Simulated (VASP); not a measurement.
Crystal: CdI.

```xyz
2
Lattice="3.3119 0.0000 0.0000 0.0000 3.3119 0.0000 0.0000 0.0000 6.6329" Properties=species:S:1:pos:R:3 pbc="T T T"
Cd    1.6560    1.6560    0.0000
I     0.0000    0.0000    3.3165
```

The cell was generated, and may not be a known phase.

- Program: VASP 6.6.1
- Task: relaxation of cell and atoms
- Functional: PBE
- Potentials or basis: VASP PAW PBE potentials, release 64 (Cd, I)
- Cutoff: 600 eV
- k mesh: 16 × 16 × 8
- Occupations: gaussian, width 0.1 eV
- Spin: no spin polarisation

At the start: pressure -0.1 GPa; volume 36.38 Å³/atom.

Problem. Where does the relaxation end?

Solution. Over 6 steps the energy falls by 3.7 meV/atom and the volume is 37.33 Å³/atom (+2.6 %); space group P4/mmm (No. 123, to 0.1 Å) before and after.

Step by step:
| step | energy change (eV) | largest force (eV/Å) | pressure (GPa) | volume (Å³) |
| --- | --- | --- | --- | --- |
| 1 | 0.0000 | 0.0000 | -0.06 | 72.76 |
| 2 | -0.0026 | 0.0000 | 0.05 | 72.60 |
| 3 | -0.0045 | 0.0000 | 0.25 | 72.38 |
| 4 | -0.0047 | 0.0000 | 0.35 | 72.26 |
| 5 | -0.0066 | 0.0000 | 0.18 | 73.31 |
| 6 | -0.0073 | 0.0000 | -0.01 | 74.66 |

Final structure:
```
CELL_PARAMETERS angstrom
3.27871 0.00000 0.00000
0.00000 3.27871 0.00000
0.00000 0.00000 6.94510
ATOMIC_POSITIONS crystal
Cd 0.50000 0.50000 0.00000
I 0.00000 0.00000 0.50000
```

Caveat: an odd number of electrons without spin polarisation forces a metal; a magnetic or distorted state may lie lower.

Time and hardware: the PBE cell relaxation behind this (2 atoms in its input) needed 9.4 min of wall time on one MPI rank of AMD EPYC 7R13 (Zen 3). Launch command: `mpirun -np 1 vasp_std > vasp.out`. The host was shared with other jobs.
